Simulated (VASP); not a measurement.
## WS2: single point with PBE+D3(BJ)

System: WS2, a slab with vacuum.

```
CELL_PARAMETERS angstrom
3.22300 0.00000 0.00000
-1.61150 2.79120 0.00000
0.00000 0.00000 32.29109
ATOMIC_POSITIONS crystal
S 0.33333 0.66667 0.44993
S 0.33333 0.66667 0.55008
W 0.66667 0.33333 0.50001
```

```json
{"Program": "VASP 6.6.1", "Task": "single point", "Functional": "PBE", "Dispersion": "D3(BJ)", "Potentials or basis": "VASP PAW PBE potentials, release 64 (S, W_sv)", "Cutoff": "520 eV", "k mesh": "12 × 12 × 1", "Occupations": "gaussian, width 0.02 eV", "Spin": "no spin polarisation"}
```

* Largest force: 1.134 eV/Å
* Band gap on the k mesh: 1.79 eV
* Dispersion energy per atom: -0.295 eV

Forces on the atoms (eV/Å):
```
S    0.000  0.000  1.134
S    0.000  0.000 -1.134
W    0.000  0.000  0.000
```

Levels at points of the mesh, in eV from the valence-band top:
| k point | band 10 | band 11 | band 12 | band 13 | band 14 | band 15 | band 16 | band 17 |
| --- | --- | --- | --- | --- | --- | --- | --- | --- |
| (0.00, 0.00, 0.00) | -2.16 | -1.49 | -1.49 | -0.16 | 2.73 | 2.73 | 2.76 | 2.76 |
| (0.50, 0.00, 0.00) | -3.19 | -2.20 | -1.23 | -0.92 | 2.70 | 3.08 | 3.83 | 4.34 |

Wall time 2.3 min on 1 thread of AMD EPYC 7R13 Processor (Zen 3), with other jobs on the host, peak memory 0.39 GiB.

Caveat: spin-orbit coupling is left out, which moves the levels of the heavy elements.
